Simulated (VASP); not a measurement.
ScCuO2, 8 atoms in the cell. It takes space group P6_3/mmc (No. 194, hexagonal). The conventional cell has a = 3.247 Å, b = 3.247 Å, c = 11.436 Å, α = 90.00°, β = 90.00°, γ = 120.00°. Cu (site symmetry -6m2) has 2 O at 1.83 Å within 2.4 Å. Within 2.8 Å of Sc (site symmetry -3m) lie 6 O at 2.14 Å. Within 2.4 Å of O (site symmetry 3m) lie 1 Cu at 1.83 Å and 3 Sc at 2.14 Å. 

```yaml
Program: VASP 6.6.1
Task: single point
Functional: r2SCAN
Potentials_or_basis: VASP PAW PBE potentials, release 64 (Cu, Sc_sv, O)
Cutoff: 520 eV
k_mesh: 6 × 6 × 2
Occupations: fermi-dirac, width 0.1 eV
Spin: no spin polarisation
Dipole_correction: no
Further_INCAR_settings: ALGO = Normal; EDIFF = 1e-06; NBANDS = 44
```

Potentials or basis: VASP PAW PBE potentials, release 64 (Cu, Sc_sv, O).

Command:

```bash
$ cat potpaw_PBE.64/Cu/POTCAR potpaw_PBE.64/Sc_sv/POTCAR potpaw_PBE.64/O/POTCAR > POTCAR
$ cp INCAR.step1 INCAR
$ mpirun -np 1 vasp_std > vasp.out
$ cp INCAR.step2 INCAR
$ mpirun -np 1 vasp_std > vasp.out
```

Hardware: 1 thread of Intel(R) Xeon(R) 6975P-C (Granite Rapids), on a shared host.

Q: Estimate the wall time of this run.

A: Run time: 4.5 min on 1 thread of Intel(R) Xeon(R) 6975P-C (Granite Rapids) (shared host), peak memory 0.25 GiB. Counts: k points 14.
